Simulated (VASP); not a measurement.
# CoNiO2 (P4/mmm) in VASP: a series of runs

Runs on CoNiO2. Level: PBEsol. Tasks: single point.

All numbers are computed with VASP 6.6.1; they aren't measurements. Logs are shortened: lines on timing, memory, paths and dates and some standing lists are left out, and cuts for length are marked.

## 1. The cell of the first run

It takes space group P4/mmm (No. 123, tetragonal). The conventional cell has a = 3.014 Å, b = 3.014 Å, c = 4.222 Å, α = 90.00°, β = 90.00°, γ = 90.00°. Ni (site symmetry 4/mmm) has 6 O at 2.11 to 2.13 Å within 2.8 Å. Within 2.8 Å of Co (site symmetry 4/mmm) lie 6 O at 2.11 to 2.13 Å. Within 2.8 Å of O (site symmetry 4/mmm) lie 2 Ni at 2.11 Å and 4 Co at 2.13 Å. O (site symmetry 4/mmm) has 2 Co at 2.11 Å and 4 Ni at 2.13 Å within 2.8 Å.

## 2. Single point, PBEsol, collinear spin, ferromagnetic start

Contents of INCAR:

```
ALGO = Normal ; EDIFF = 1E-7
ENCUT = 520 ; GGA = PS
ISIF = 2 ; ISMEAR = -1
ISPIN = 2 ; LASPH = T
LCHARG = T ; LELF = T
LMAXMIX = 4 ; LORBIT = 11
LREAL = F ; LVHAR = T
LWAVE = F ; MAGMOM = 1 2 0 0
NBANDS = 28 ; NELM = 150
PREC = Accurate ; SIGMA = 0.05
```

Contents of KPOINTS:

```
k-points
0
Gamma
  9 9 6
```

Contents of POSCAR:

```
CoNiO2
1.0
    3.0143330000      0.0000000000      0.0000000000
    0.0000000000      3.0143330000      0.0000000000
    0.0000000000      0.0000000000      4.2222850000
Ni Co O
1 1 2
Direct
    0.0000000000      0.0000000000      0.0000000000
    0.5000000000      0.5000000000      0.5000000000
    0.0000000000      0.0000000000      0.5000000000
    0.5000000000      0.5000000000      0.0000000000
```

Potentials or basis: VASP PAW PBE potentials, release 64 (Ni, Co, O).

On the command line:

```bash
cat potpaw_PBE.64/Ni/POTCAR potpaw_PBE.64/Co/POTCAR potpaw_PBE.64/O/POTCAR > POTCAR
mpirun -np 1 vasp_std > vasp.out
```

OUTCAR:

```text
EDIFF = 1E-7
   ENCUT = 520
   GGA = PS
   ISIF = 2
   ISMEAR = -1
   ISPIN = 2
   LASPH = T
   LORBIT = 11
   LREAL = F
   NELM = 150
   PREC = Accurate

 ion  position               nearest neighbor table
   1  0.000  0.000  0.000-   3 2.11   3 2.11   4 2.13   4 2.13   4 2.13   4 2.13   2 3.00   2 3.00
                             2 3.00   2 3.00   2 3.00   2 3.00   2 3.00   2 3.00
   2  0.500  0.500  0.500-   4 2.11   4 2.11   3 2.13   3 2.13   3 2.13   3 2.13   1 3.00   1 3.00
                             1 3.00   1 3.00   1 3.00   1 3.00   1 3.00   1 3.00
   3  0.000  0.000  0.500-   1 2.11   1 2.11   2 2.13   2 2.13   2 2.13   2 2.13
   4  0.500  0.500  0.000-   2 2.11   2 2.11   1 2.13   1 2.13   1 2.13   1 2.13

  LATTYP: Found a simple tetragonal cell.
 ALAT       =     3.0143330000
 C/A-ratio  =     1.4007360832

  Lattice vectors:

 A1 = (   3.0143330000,   0.0000000000,   0.0000000000)
 A2 = (   0.0000000000,   3.0143330000,   0.0000000000)
 A3 = (   0.0000000000,   0.0000000000,   4.2222850000)

Analysis of symmetry for initial positions (statically):
=====================================================================
 Subroutine PRICEL returns:
 Original cell was already a primitive cell.

 Routine SETGRP: Setting up the symmetry group for a
 simple tetragonal supercell.

 Subroutine GETGRP returns: Found 16 space group operations
 (whereof 16 operations were pure point group operations)
 out of a pool of 16 trial point group operations.

The static configuration has the point symmetry D_4h.

Analysis of symmetry for dynamics (positions and initial velocities):
=====================================================================
 Subroutine PRICEL returns:
 Original cell was already a primitive cell.

 Routine SETGRP: Setting up the symmetry group for a
 simple tetragonal supercell.

 Subroutine GETGRP returns: Found 16 space group operations
 (whereof 16 operations were pure point group operations)
 out of a pool of 16 trial point group operations.

The dynamic configuration has the point symmetry D_4h.

Analysis of structural, dynamic, and magnetic symmetry:
=====================================================================
 Subroutine PRICEL returns:
 Original cell was already a primitive cell.

 Routine SETGRP: Setting up the symmetry group for a
 simple tetragonal supercell.

 Subroutine GETGRP returns: Found 16 space group operations
 (whereof 16 operations were pure point group operations)
 out of a pool of 16 trial point group operations.

The overall configuration has the point symmetry D_4h.

 Subroutine INISYM returns: Found 16 space group operations
 (whereof 16 operations are pure point group operations),
 and found     1 'primitive' translations

----------------------------------------------------------------------------------------

                                     Primitive cell

  volume of cell :      38.3645

  direct lattice vectors                    reciprocal lattice vectors
     3.014333000  0.000000000  0.000000000     0.331748350  0.000000000  0.000000000
     0.000000000  3.014333000  0.000000000     0.000000000  0.331748350  0.000000000
     0.000000000  0.000000000  4.222285000     0.000000000  0.000000000  0.236838584

  length of vectors
     3.014333000  3.014333000  4.222285000     0.331748350  0.331748350  0.236838584

  position of ions in fractional coordinates (direct lattice)
     0.000000000  0.000000000  0.000000000
     0.500000000  0.500000000  0.500000000
     0.000000000  0.000000000  0.500000000
     0.500000000  0.500000000  0.000000000

  ion indices of the primitive-cell ions
   primitive index   ion index
                 1           1
                 2           2
                 3           3
                 4           4

----------------------------------------------------------------------------------------

 KPOINTS: k-points

Automatic generation of k-mesh.
 Grid dimensions read from file:
 generate k-points for:    9    9    6

 Generating k-lattice:

  Cartesian coordinates                     Fractional coordinates (reciprocal lattice)
     0.036860928  0.000000000  0.000000000     0.111111111  0.000000000  0.000000000
     0.000000000  0.036860928  0.000000000     0.000000000  0.111111111  0.000000000
     0.000000000  0.000000000  0.039473097     0.000000000  0.000000000  0.166666667

  Length of vectors
     0.036860928  0.036860928  0.039473097

  Shift w.r.t. Gamma in fractional coordinates (k-lattice)
     0.000000000  0.000000000  0.000000000

 Subroutine IBZKPT returns following result:
 ===========================================

 Found     60 irreducible k-points:

 Following reciprocal coordinates:
            Coordinates               Weight
  0.000000  0.000000  0.000000      1.000000
  0.111111  0.000000  0.000000      4.000000
  0.222222  0.000000  0.000000      4.000000
  0.333333  0.000000  0.000000      4.000000
  0.444444  0.000000  0.000000      4.000000
  0.111111  0.111111  0.000000      4.000000
[... 16 lines left out ...]
  0.333333  0.111111  0.166667     16.000000
  0.444444  0.111111  0.166667     16.000000
 [... further k-points ...]
   k-points           NKPTS =     60   k-points in BZ     NKDIM =     60   number of bands    NBANDS=     28
   number of dos      NEDOS =    301   number of ions     NIONS =      4
   total plane-waves  NPLWV =  18432
   dimension x,y,z NGX =    24 NGY =   24 NGZ =   32
   dimension x,y,z NGXF=    48 NGYF=   48 NGZF=   64
   ions per type =               1   1   2
   NGX,Y,Z   is equivalent  to a cutoff of  13.24, 13.24, 12.60 a.u.
   NGXF,Y,Z  is equivalent  to a cutoff of  26.47, 26.47, 25.20 a.u.
 SYSTEM =  unknown system
   PREC   = accura    normal or accurate (medium, high low for compatibility)
   ISTART =      0    job   : 0-new  1-cont  2-samecut
   ICHARG =      2    charge: 1-file 2-atom 10-const
   ISPIN  =      2    spin polarized calculation?
   LNONCOLLINEAR =      F non collinear calculations
   LSORBIT =      F    spin-orbit coupling
   LASPH  =      T    aspherical Exc in radial PAW
   ENCUT  =  520.0 eV  38.22 Ry    6.18 a.u.   5.60  5.60  7.85*2*pi/ulx,y,z
   NELM   =    150;   NELMIN=  2; NELMDL= -5     # of ELM steps
   EDIFF  = 0.1E-06   stopping-criterion for ELM
   LREAL  =      F    real-space projection
   EDIFFG = 0.1E-05   stopping-criterion for IOM
   NSW    =      0    number of steps for IOM
   IBRION =     -1    ionic relax: 0-MD 1-quasi-New 2-CG
   NFREE  =      0    steps in history (QN), initial steepest desc. (CG)
   ISIF   =      2    stress and relaxation
   ISYM   =      2    0-nonsym 1-usesym 2-fastsym
   POTIM  = 0.5000    time-step for ionic-motion
   TEBEG  =    0.0;   TEEND  =   0.0 temperature during run
   PSTRESS=    0.0 pullay stress
   NELECT =      31.0000    total number of electrons
   NUPDOWN=      -1.0000    fix difference up-down
   EMIN   =  10.00;   EMAX   =-10.00  energy-range for DOS
   EFERMI =   0.00;   METHOD = LEGACY
   ISMEAR =    -1;   SIGMA  =   0.05  broadening in eV -4-tet -1-fermi 0-gaus
   EFERMI_NEDOS =   21; number of points for ismear=-14 and -15
   IALGO  =     38    algorithm
   IMIX   =      4    mixing-type and parameters
     AMIX     =   0.40;   BMIX     =  1.00
     AMIX_MAG =   1.60;   BMIX_MAG =  1.00
  volume/ion in A,a.u.               =       9.59        64.72
  Fermi-wavevector in a.u.,A,eV,Ry     =   1.524821  2.881493 31.634602  2.325078
  Thomas-Fermi vector in A             =   2.633075
   LORBIT       =     11    0 simple, 1 ext, 2 COOP (PROOUT), +10 PAW based schemes
   GGA     = PS    functional components
   LHFCALC =     F    Hartree Fock is set to
   AEXX    =    0.0000 exact exchange contribution
   IVDW    =     0    specifies the selected vdW correction
   LEPSILON=     F    determine dielectric tensor
   LRPA    =     F    only Hartree local field effects (RPA)
 spin polarized calculation
  energy-cutoff  :      520.00
  volume of cell :       38.36
 maximum number of plane-waves:      1055
 NGX is ok and might be reduce to    24

 number of electron      30.9999976 magnetization       4.4729976

 Free energy of the ion-electron system (eV)
  ---------------------------------------------------
  ext. energy  EPLUGINS =         0.00000000
  ---------------------------------------------------
  free energy    TOTEN  =       -26.23855956 eV

  energy without entropy =      -26.17634166  energy(sigma->0) =      -26.20745061

 E-fermi :   7.4154     XC(G=0): -12.6707

 val. band max:        7.4126780678   @ k =   0.4444   0.2222   0.0000
 cond. band min:       7.4191032849   @ k =   0.2222   0.2222   0.3333
 fundamental gap:      0.0064252171
 Fermi energy:         7.4154338471

 spin component 1

 k-point     1 :       0.0000    0.0000    0.0000
  band No.  band energies     occupation
      1     -12.6556      1.00000
      2     -11.3283      1.00000
      3       0.6724      1.00000
      4       3.1178      1.00000
      5       3.1178      1.00000
      6       3.6277      1.00000
[... 709 lines left out ...]
     26      21.9784      0.00000
     27      26.9736      0.00000

 [... further k-points ...]

 spin component 2

 k-point     1 :       0.0000    0.0000    0.0000
  band No.  band energies     occupation
      1     -12.1852      1.00000
      2     -10.7862      1.00000
      3       1.0501      1.00000
      4       3.6131      1.00000
      5       3.6131      1.00000
      6       4.8916      1.00000
[... 709 lines left out ...]
     26      22.5040      0.00000
     27      27.3525      0.00000

 [... further k-points ...]

 [bands above 27 left out]

------------------------ aborting loop because EDIFF is reached ----------------------------------------

  FORCE on cell =-STRESS in cart. coord.  units (eV):
  Direction    XX          YY          ZZ          XY          YZ          ZX
  --------------------------------------------------------------------------------------
  -------------------------------------------------------------------------------------
  Total       -3.0852925     -3.0852925     -2.7169349      0.0000000      0.0000000      0.0000000
  in kB     -128.8477744   -128.8477744   -113.4644491      0.0000000      0.0000000      0.0000000
  external PRESSURE =    -123.7199993 kB  Pullay stress =       0.0000000 kB

 VOLUME and BASIS-vectors are now :
 -----------------------------------------------------------------------------
  energy-cutoff  :      520.00
  volume of cell :       38.36
      direct lattice vectors                 reciprocal lattice vectors
     3.014333000  0.000000000  0.000000000     0.331748350  0.000000000  0.000000000
     0.000000000  3.014333000  0.000000000     0.000000000  0.331748350  0.000000000
     0.000000000  0.000000000  4.222285000     0.000000000  0.000000000  0.236838584

 POSITION                                       TOTAL-FORCE (eV/Angst)
 -----------------------------------------------------------------------------------
      0.00000      0.00000      0.00000         0.000000      0.000000      0.000000
      1.50717      1.50717      2.11114         0.000000      0.000000      0.000000
      0.00000      0.00000      2.11114         0.000000      0.000000      0.000000
      1.50717      1.50717      0.00000         0.000000      0.000000      0.000000
 -----------------------------------------------------------------------------------
    total drift:                                0.000000     -0.000000     -0.000000

  FREE ENERGIE OF THE ION-ELECTRON SYSTEM (eV)
  ---------------------------------------------------
  free  energy   TOTEN  =       -26.2385595602 eV

  energy  without entropy=      -26.1763416642  energy(sigma->0) =      -26.20745061

 total charge

# of ion       s       p       d       tot
------------------------------------------
    1        0.315   0.370   8.269   8.953
    2        0.301   0.364   7.133   7.798
    3        1.553   3.384   0.000   4.937
    4        1.554   3.370   0.000   4.924
--------------------------------------------------
tot          3.722   7.488  15.402  26.612

 magnetization (x)

# of ion       s       p       d       tot
------------------------------------------
    1        0.013   0.013   1.300   1.325
    2        0.018   0.018   2.462   2.498
    3        0.027   0.259   0.000   0.286
    4        0.026   0.241   0.000   0.266
--------------------------------------------------
tot          0.084   0.530   3.762   4.376
```

It took 4.9 min on 1 thread of Intel Xeon Platinum 8488C (Sapphire Rapids), shared host; peak memory 0.23 GiB.

Results:

```yaml
Free_energy: -26.2386 eV
Pressure: -12.4 GPa
Net_moment: 4.47 μB per cell
Site_moments: Ni +1.32; Co +2.50; O +0.29, +0.27 μB
Valence_electrons_inside_the_program's_atomic_spheres: Ni 8.95; Co 7.80; O 4.94, 4.92
```

Levels at points of the mesh, in eV from the Fermi level:
Spin up:
| k point | band 14 | band 15 | band 16 | band 17 | band 18 | band 19 | band 20 | band 21 | band 22 | band 23 |
| --- | --- | --- | --- | --- | --- | --- | --- | --- | --- | --- |
| (0.00, 0.00, 0.00) | -2.57 | -2.48 | -2.05 | -1.61 | -1.61 | 1.07 | 5.79 | 10.00 | 11.63 | 15.72 |
| (0.00, 0.00, 0.50) | -1.73 | -1.60 | -1.46 | -1.40 | -1.40 | 4.88 | 4.99 | 12.66 | 12.73 | 12.87 |
Spin down:
| k point | band 9 | band 10 | band 11 | band 12 | band 13 | band 14 | band 15 | band 16 | band 17 | band 18 |
| --- | --- | --- | --- | --- | --- | --- | --- | --- | --- | --- |
| (0.00, 0.00, 0.00) | -2.34 | -1.36 | -1.36 | -1.22 | -0.53 | -0.45 | -0.06 | -0.06 | 0.16 | 0.70 |
| (0.00, 0.00, 0.50) | -1.98 | -1.61 | -0.50 | -0.50 | -0.45 | 0.08 | 0.11 | 0.11 | 0.32 | 0.98 |

Caveat: the cell stands under tension; the PAW data sets were made with another functional, which shifts forces and pressure a little; semilocal functionals often make such compounds metallic where correlation or magnetic order opens a gap, which also shifts bond lengths. With open d or f shells a metallic result of PBEsol can be an artefact of self-interaction; +U or a hybrid may open a gap.

## 3. Single point, PBEsol, collinear spin, ferromagnetic start

Contents of INCAR:

```
SYSTEM = CoNiO2
PREC     = Accurate       ! precision mode
ENCUT    = 700            ! plane-wave cutoff, eV
EDIFF    = 1E-6           ! SCF threshold, eV
ISMEAR   = -1             ! smearing method
SIGMA    = 0.05           ! smearing width, eV
LREAL    = .FALSE.        ! projectors in reciprocal space
LASPH    = .TRUE.         ! aspherical terms in the spheres
NELM     = 200            ! most SCF steps
ALGO     = Normal         ! electronic algorithm
ISIF     = 2              ! what is computed and relaxed
LWAVE    = .FALSE.        ! write WAVECAR
LCHARG   = .FALSE.        ! write CHGCAR
ISPIN    = 2              ! spin polarisation
MAGMOM   = 0.733333 1.46667 0 0 ! initial moments
LORBIT   = 11             ! projections on sites
NUPDOWN  = 2.2            ! fixed moment
LMAXMIX  = 4              ! l up to which the mixer works
GGA      = PS             ! functional
NBANDS   = 36             ! bands
GGA_COMPAT= .FALSE.
```

Contents of KPOINTS:

```
regular mesh
0
G
  7 7 5
  0 0 0
```

POSCAR is that of step 2.

Potentials or basis: VASP PAW PBE potentials, release 64 (Ni_sv_GW, Co_sv, O).

On the command line:

```bash
cat potpaw_PBE.64/Ni_sv_GW/POTCAR potpaw_PBE.64/Co_sv/POTCAR potpaw_PBE.64/O/POTCAR > POTCAR
mpirun -np 1 vasp_std > vasp.out
```

Run time: 5.4 min. Hardware: 1 thread of Intel Xeon Platinum 8259CL at 2.50GHz (Skylake/Cascade Lake), shared host; peak memory 0.28 GiB.

Results (log left out):

| Property | Result |
| --- | --- |
| Free energy | -27.1829 eV |
| Pressure | -15.5 GPa |
| Net moment | 2.20 μB per cell |
| Site moments | Ni -0.52; Co +2.41; O +0.18, +0.04 μB |
| Valence electrons inside the program's atomic spheres | Ni 16.18; Co 14.87; O 4.93, 4.91 |

Stress tensor (GPa, compression positive):
```
-16.20   0.00   0.00
  0.00 -16.20   0.00
  0.00   0.00 -14.05
```

Caveat: the cell stands under tension; the PAW data sets were made with another functional, which shifts forces and pressure a little; the total moment is fixed, so each spin has its own Fermi level and the state may be an excited one.

(Part 1 of 2 ends here.)
